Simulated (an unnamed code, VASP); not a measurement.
One calculation of GaSb, two programs

```xyz
4
Lattice="4.3492 0.0000 0.0000 -2.1746 3.7665 0.0000 0.0000 0.0000 18.9103" Properties=species:S:1:pos:R:3 pbc="T T T"
Ga    0.0000    2.5110    5.2051
Ga   -2.1746    3.7665    9.9303
Sb    2.1746    1.2555    4.5000
Sb    0.0000    2.5110    9.2251
```

Alike in both runs: task single point; functional PBE; dispersion D3(BJ); k mesh 6 × 6 × 1; occupations gaussian, width 0.05 eV; no spin polarisation.

|  | VASP | unnamed code |
| --- | --- | --- |
| version | VASP 6.6.1 | unnamed code |
| potentials or method | VASP PAW PBE potentials, release 64 (Ga_d, Sb), cutoff 400 eV | scalar-relativistic, plane waves, PAW |
| valence electrons in the cell | 36 | 56 |

|  | VASP | unnamed code | unnamed code less VASP |
| --- | --- | --- | --- |
| gap on the k mesh at the Fermi level (eV) | 0.23 | 0.25 | +0.018 |
| least direct gap on the mesh (eV) | 0.23 | 0.25 | +0.018 |
| rms of the force components (eV/Å) | 0.097 | 0.091 | -0.0061 |

VASP's potentials hold 36 valence electrons a cell and the unnamed code's 56, so a difference there can come from the potentials and not from the codes.

Neither program's run includes spin-orbit coupling.

Time and hardware:

- unnamed code: 6.4 s of wall time on 1 thread of an Arm Neoverse V2, started by `dft run input.yaml --threads 1 --pin off --max-ram 3072MiB --backend cpu --events-out ev --progress --plain --runs-dir out`.

Each time is that of a single run on a shared host, so it is rough. A time includes anything else that the run computed. The unnamed code was a development build. These times show the scale of the cost.
